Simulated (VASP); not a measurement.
# MoS2 (R3m) in VASP: single point with LDA

Aim: the single point of MoS2 with LDA.

Program: VASP 6.6.1. These are calculated values, not measurements. Logs are shortened: lines on timing, memory, paths and dates and some standing lists are left out, and cuts for length are marked.

## 1. The cell of the first run

It takes space group R3m (No. 160, trigonal). The conventional cell has a = 3.160 Å, b = 3.160 Å, c = 18.450 Å, α = 90.00°, β = 90.00°, γ = 120.00°. Mo (site symmetry 3m) has 6 S at 2.39 Å and 6 Mo at 3.16 Å within 3.2 Å. S (site symmetry 3m) has 3 Mo at 2.39 Å and 7 S at 3.08 to 3.16 Å within 3.2 Å. S (site symmetry 3m) has 3 Mo at 2.39 Å and 7 S at 3.08 to 3.16 Å within 3.2 Å.

## 2. Single point, LDA

Contents of INCAR:

```
ALGO = Normal
EDIFF = 1E-6
ENCUT = 520
GGA = CA
ISIF = 2
ISMEAR = 0
ISYM = 0
LASPH = True
LCHARG = True
LELF = True
LREAL = False
LVHAR = True
LWAVE = False
NBANDS = 20
NELECT = 25.75
NELM = 60
PREC = Accurate
SIGMA = 0.05
```

Contents of KPOINTS:

```
k-points
0
Gamma
  12 12 10
```

Contents of POSCAR:

```
MoS2
1.0
   -1.5800000000      2.7366402759      0.0000000000
   -3.1600000000      0.0000000000      0.0000000000
   -1.5800000000      0.9122134253      6.1500000000
Mo S
1 2
Direct
    0.0000000000      0.0000000000      0.0000000000
    0.7500000000      0.7500000000      0.7500000000
    0.5830000000      0.5830000000      0.2510000000
```

Potentials or basis: VASP PAW LDA potentials, release 64 (Mo_sv, S).

Started as:

```console
> cat potpaw_LDA.64/Mo_sv/POTCAR potpaw_LDA.64/S/POTCAR > POTCAR
> mpirun -np 1 vasp_std > vasp.out
```

OUTCAR:

```text
EDIFF = 1E-6
   ENCUT = 520
   GGA = CA
   ISIF = 2
   ISMEAR = 0
   ISYM = 0
   LASPH = True
   LREAL = False
   NELECT = 25.75
   NELM = 60
   PREC = Accurate

 ion  position               nearest neighbor table
   1  0.000  0.000  0.000-   2 2.39   2 2.39   2 2.39   3 2.39   3 2.39   3 2.39
   2  0.750  0.750  0.750-   1 2.39   1 2.39   1 2.39
   3  0.583  0.583  0.251-   1 2.39   1 2.39   1 2.39

IMPORTANT INFORMATION: All symmetrisations will be switched off!
NOSYMM: (Re-)initialisation of all symmetry stuff for point group C_1.

----------------------------------------------------------------------------------------

                                     Primitive cell

  volume of cell :      53.1839

  direct lattice vectors                    reciprocal lattice vectors
    -1.580000000  2.736640276  0.000000000     0.000000000  0.365411563 -0.054200542
    -3.160000000  0.000000000  0.000000000    -0.316455696 -0.182705781 -0.054200542
    -1.580000000  0.912213425  6.150000000     0.000000000  0.000000000  0.162601626

  length of vectors
     3.160000000  3.160000000  6.414907118     0.369409406  0.369409406  0.162601626

  position of ions in fractional coordinates (direct lattice)
     0.000000000  0.000000000  0.000000000
     0.750000000  0.750000000  0.750000000
     0.583000000  0.583000000  0.251000000

  ion indices of the primitive-cell ions
   primitive index   ion index
                 1           1
                 2           2
                 3           3

----------------------------------------------------------------------------------------

 KPOINTS: k-points

Automatic generation of k-mesh.
 Grid dimensions read from file:
 generate k-points for:   12   12   10

 Generating k-lattice:

  Cartesian coordinates                     Fractional coordinates (reciprocal lattice)
     0.000000000  0.030450964 -0.004516712     0.083333333  0.000000000  0.000000000
    -0.026371308 -0.015225482 -0.004516712     0.000000000  0.083333333  0.000000000
     0.000000000  0.000000000  0.016260163     0.000000000  0.000000000  0.100000000

  Length of vectors
     0.030784117  0.030784117  0.016260163

  Shift w.r.t. Gamma in fractional coordinates (k-lattice)
     0.000000000  0.000000000  0.000000000

 -----------------------------------------------------------------------------
|                                                                             |
|           W    W    AA    RRRRR   N    N  II  N    N   GGGG   !!!           |
|           W    W   A  A   R    R  NN   N  II  NN   N  G    G  !!!           |
|           W    W  A    A  R    R  N N  N  II  N N  N  G       !!!           |
|           W WW W  AAAAAA  RRRRR   N  N N  II  N  N N  G  GGG   !            |
|           WW  WW  A    A  R   R   N   NN  II  N   NN  G    G                |
|           W    W  A    A  R    R  N    N  II  N    N   GGGG   !!!           |
|                                                                             |
|     Your reciprocal lattice and k-lattice belong to different lattice       |
|     classes:                                                                |
|                                                                             |
|        The reciprocal lattice is rhombohedral (trigonal),                   |
|        whereas your k-lattice is base-centered monoclinic.                  |
|                                                                             |
|     Results are often still useful ...                                      |
|                                                                             |
 -----------------------------------------------------------------------------

 WARNING: IBZKPT: internal override: KBLOWUP is changed to .FALSE.
      ... skipping the blow-up phase ...

 Subroutine IBZKPT returns following result:
 ===========================================

 Found    724 irreducible k-points:

 Following reciprocal coordinates:
            Coordinates               Weight
  0.000000  0.000000  0.000000      1.000000
  0.083333  0.000000 -0.000000      2.000000
  0.166667  0.000000 -0.000000      2.000000
  0.250000  0.000000 -0.000000      2.000000
  0.333333  0.000000 -0.000000      2.000000
  0.416667  0.000000  0.000000      2.000000
[... 16 lines left out ...]
  0.250000  0.166667 -0.000000      2.000000
  0.333333  0.166667 -0.000000      2.000000
 [... further k-points ...]
   k-points           NKPTS =    724   k-points in BZ     NKDIM =    724   number of bands    NBANDS=     20
   number of dos      NEDOS =    301   number of ions     NIONS =      3
   total plane-waves  NPLWV =  27648
   dimension x,y,z NGX =    24 NGY =   24 NGZ =   48
   dimension x,y,z NGXF=    48 NGYF=   48 NGZF=   96
   ions per type =               1   2
   NGX,Y,Z   is equivalent  to a cutoff of  12.63, 12.63, 12.44 a.u.
   NGXF,Y,Z  is equivalent  to a cutoff of  25.25, 25.25, 24.88 a.u.
 SYSTEM =  unknown system
   PREC   = accura    normal or accurate (medium, high low for compatibility)
   ISTART =      0    job   : 0-new  1-cont  2-samecut
   ICHARG =      2    charge: 1-file 2-atom 10-const
   ISPIN  =      1    spin polarized calculation?
   LNONCOLLINEAR =      F non collinear calculations
   LSORBIT =      F    spin-orbit coupling
   LASPH  =      T    aspherical Exc in radial PAW
   ENCUT  =  520.0 eV  38.22 Ry    6.18 a.u.   5.88  5.88 11.93*2*pi/ulx,y,z
   NELM   =     60;   NELMIN=  2; NELMDL= -5     # of ELM steps
   EDIFF  = 0.1E-05   stopping-criterion for ELM
   LREAL  =      F    real-space projection
   EDIFFG = 0.1E-04   stopping-criterion for IOM
   NSW    =      0    number of steps for IOM
   IBRION =     -1    ionic relax: 0-MD 1-quasi-New 2-CG
   NFREE  =      0    steps in history (QN), initial steepest desc. (CG)
   ISIF   =      2    stress and relaxation
   ISYM   =      0    0-nonsym 1-usesym 2-fastsym
   POTIM  = 0.5000    time-step for ionic-motion
   TEBEG  =    0.0;   TEEND  =   0.0 temperature during run
   PSTRESS=    0.0 pullay stress
   NELECT =      25.7500    total number of electrons
   NUPDOWN=      -1.0000    fix difference up-down
   EMIN   =  10.00;   EMAX   =-10.00  energy-range for DOS
   EFERMI =   0.00;   METHOD = LEGACY
   ISMEAR =     0;   SIGMA  =   0.05  broadening in eV -4-tet -1-fermi 0-gaus
   EFERMI_NEDOS =   21; number of points for ismear=-14 and -15
   IALGO  =     38    algorithm
   IMIX   =      4    mixing-type and parameters
     AMIX     =   0.40;   BMIX     =  1.00
     AMIX_MAG =   1.60;   BMIX_MAG =  1.00
  volume/ion in A,a.u.               =      17.73       119.63
  Fermi-wavevector in a.u.,A,eV,Ry     =   1.285505  2.429253 22.483959  1.652524
  Thomas-Fermi vector in A             =   2.417636
   LORBIT       =      0    0 simple, 1 ext, 2 COOP (PROOUT), +10 PAW based schemes
   GGA     = CA    functional components
   LHFCALC =     F    Hartree Fock is set to
   AEXX    =    0.0000 exact exchange contribution
   IVDW    =     0    specifies the selected vdW correction
   LEPSILON=     F    determine dielectric tensor
   LRPA    =     F    only Hartree local field effects (RPA)
 non-spin polarized calculation
 Gauss-broadening in eV      SIGMA  =   0.05
  energy-cutoff  :      520.00
  volume of cell :       53.18
 maximum number of plane-waves:      1448
   NGX = 11   NGY = 11   NGZ = 23

 number of electron      25.7499997 magnetization

 Free energy of the ion-electron system (eV)
  ---------------------------------------------------
  ext. energy  EPLUGINS =         0.00000000
  ---------------------------------------------------
  free energy    TOTEN  =       -26.17170416 eV

  energy without entropy =      -26.17097241  energy(sigma->0) =      -26.17133829

 E-fermi :   6.5275     XC(G=0): -11.0747

 val. band max:        6.5086850176   @ k =   0.0833   0.0833   0.1000
 cond. band min:       6.5375688239   @ k =   0.1667   0.1667   0.3000
 fundamental gap:      0.0288838063
 Fermi energy:         6.5275002380

 k-point     1 :       0.0000    0.0000    0.0000
  band No.  band energies     occupation
      1     -53.8770      2.00000
      2     -28.2587      2.00000
      3     -27.9820      2.00000
      4     -27.9820      2.00000
      5      -7.5548      2.00000
      6      -5.8139      2.00000
[... 12 lines left out ...]
     19      15.5722      0.00000
     20      15.8865      0.00000

 k-point     2 :       0.0833    0.0000   -0.0000
  band No.  band energies     occupation
      1     -53.8742      2.00000
      2     -28.2531      2.00000
      3     -28.0102      2.00000
      4     -27.9884      2.00000
      5      -7.4456      2.00000
      6      -5.7821      2.00000
[... 12 lines left out ...]
     19      15.9223      0.00000
     20      16.0706      0.00000

 k-point     3 :       0.1667    0.0000   -0.0000
  band No.  band energies     occupation
      1     -53.8664      2.00000
      2     -28.2380      2.00000
      3     -28.0868      2.00000
      4     -28.0058      2.00000
      5      -7.1343      2.00000
      6      -5.6911      2.00000
[... 12 lines left out ...]
     19      16.0578      0.00000
     20      16.6076      0.00000

 k-point     4 :       0.2500    0.0000   -0.0000
  band No.  band energies     occupation
      1     -53.8557      2.00000
      2     -28.2173      2.00000
      3     -28.1900      2.00000
      4     -28.0295      2.00000
      5      -6.6712      2.00000
      6      -5.5565      2.00000
[... 429 lines left out ...]
 k-point    23 :       0.2500    0.1667   -0.0000
  band No.  band energies     occupation
      1     -53.8596      2.00000
      2     -28.2249      2.00000
      3     -28.1474      2.00000
      4     -28.0260      2.00000
      5      -6.8229      2.00000
      6      -5.6452      2.00000
[... 12 lines left out ...]
     19      16.1666      0.00000
     20      16.3307      0.00000

 k-point    24 :       0.3333    0.1667   -0.0000
  band No.  band energies     occupation
      1     -53.8504      2.00000
      2     -28.2217      2.00000
      3     -28.2070      2.00000
      4     -28.0612      2.00000
      5      -6.3930      2.00000
      6      -5.5198      2.00000
[... 12 lines left out ...]
     19      15.8342      0.00000
     20      16.4854      0.00000

 [... further k-points ...]

------------------------ aborting loop because EDIFF is reached ----------------------------------------

  FORCE on cell =-STRESS in cart. coord.  units (eV):
  Direction    XX          YY          ZZ          XY          YZ          ZX
  --------------------------------------------------------------------------------------
  -------------------------------------------------------------------------------------
  Total       -3.7991489     -3.7992030     -4.5775650     -0.0000462     -0.0007358      0.0012746
  in kB     -114.4503130   -114.4519436   -137.9002922     -0.0013914     -0.0221651      0.0383979
  external PRESSURE =    -122.2675163 kB  Pullay stress =       0.0000000 kB

 VOLUME and BASIS-vectors are now :
 -----------------------------------------------------------------------------
  energy-cutoff  :      520.00
  volume of cell :       53.18
      direct lattice vectors                 reciprocal lattice vectors
    -1.580000000  2.736640276  0.000000000     0.000000000  0.365411563 -0.054200542
    -3.160000000  0.000000000  0.000000000    -0.316455696 -0.182705781 -0.054200542
    -1.580000000  0.912213425  6.150000000     0.000000000  0.000000000  0.162601626

 POSITION                                       TOTAL-FORCE (eV/Angst)
 -----------------------------------------------------------------------------------
      0.00000      0.00000      0.00000         0.000039     -0.000022      0.051904
     -4.74000      2.73664      4.61250        -0.000264      0.000152      0.080207
     -3.16000      1.82443      1.54365         0.000225     -0.000130     -0.132111
 -----------------------------------------------------------------------------------
    total drift:                                0.000002     -0.000001      0.000067

  FREE ENERGIE OF THE ION-ELECTRON SYSTEM (eV)
  ---------------------------------------------------
  free  energy   TOTEN  =       -26.1717041567 eV

  energy  without entropy=      -26.1709724144  energy(sigma->0) =      -26.17133829
```

Wall time 11 min (1 thread of AMD EPYC (Zen 4), shared host); peak memory 0.68 GiB.

What came out:

* Free energy: -26.1717 eV
* Largest force: 0.132 eV/Å

Forces on the atoms (eV/Å):
```
Mo   0.000  0.000  0.052
S    0.000  0.000  0.080
S    0.000  0.000 -0.132
```

Caveat: the cell carries a net charge on a neutralising background, which shifts energy and pressure; the cell is charged against a uniform background, so pressure and absolute levels hang on convention.
